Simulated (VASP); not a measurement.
Write the native input for VASP 6.6.1 that does the following.

```
Task                   : relaxation of cell and atoms
Functional             : PBE
Potentials or basis    : VASP PAW PBE potentials, release 64 (Ge_d)
Cutoff                 : 600 eV
k mesh                 : 3 × 3 × 4
Occupations            : gaussian, width 0.1 eV
Spin                   : no spin polarisation
Dipole correction      : no
Further INCAR settings : ALGO = Normal; EDIFF = 1e-07; IBRION = 2; EDIFFG = -0.04; NSW = 90; ISIF = 3
```

The structure of Ge lies in POSCAR:

```
Ge
1.0
    7.6356383600      0.0000000000      0.0000000000
   -3.8178191800      6.6126568000      0.0000000000
    0.0000000000      0.0000000000      5.1886425500
Ge
12
Direct
    0.2898411700      0.0000000000      0.0000000000
    0.0000000000      0.2898411700      0.6666666700
    0.7101588300      0.7101588300      0.3333333300
    0.7101588300      0.0000000000      0.5000000000
    0.0000000000      0.7101588300      0.1666666700
    0.2898411700      0.2898411700      0.8333333300
    0.4082289600      0.8164579300      0.7500000000
    0.1835420700      0.5917710400      0.4166666700
    0.4082289600      0.5917710400      0.0833333300
    0.5917710400      0.1835420700      0.2500000000
    0.8164579300      0.4082289600      0.9166666700
    0.5917710400      0.4082289600      0.5833333300
```

The cell was generated, and may not be a known phase.

These files were run (other wordings do the same):

INCAR

```
ALGO     = Normal         # electronic algorithm
EDIFF    = 1E-7           # SCF threshold, eV
EDIFFG   = -0.04          # ionic threshold
ENCUT    = 600            # plane-wave cutoff, eV
GGA      = PE             # functional
IBRION   = 2              # ionic algorithm
ISIF     = 3              # what is computed and relaxed
ISMEAR   = 0              # smearing method
LASPH    = T              # aspherical terms in the spheres
LCHARG   = F              # write CHGCAR
LREAL    = F              # projectors in reciprocal space
LWAVE    = F              # write WAVECAR
NELM     = 80             # most SCF steps
NSW      = 90             # ionic steps
PREC     = Accurate       # precision mode
SIGMA    = 0.1            # smearing width, eV
```

KPOINTS

```
k-points
0
Gamma
  3 3 4
```

Potentials or basis: VASP PAW PBE potentials, release 64 (Ge_d).

Run with:

```bash
$ cat potpaw_PBE.64/Ge_d/POTCAR > POTCAR
$ mpirun -np 1 vasp_std > vasp.out
```

It gave:

```yaml
Relaxed_volume: 24.92 Å³/atom
Relaxed_cell: a = 7.921 Å, b = 7.921 Å, c = 5.504 Å, α = 90.00°, β = 90.00°, γ = 120.00°
Space_group_after_relaxing_to_0.1_Å: P6_522 (No. 179)
Energy_gained_by_relaxing: 80.7 meV/atom
Ionic_steps: 6
Pressure_after_relaxing: -0.1 GPa
Largest_force_after_relaxing: 0.034 eV/Å
Band_gap_on_the_k_mesh: 0.90 eV
```

Wall time 88 min on 1 thread of Oxide Virtual Turin-like Processor, on a shared host, peak memory 0.51 GiB.
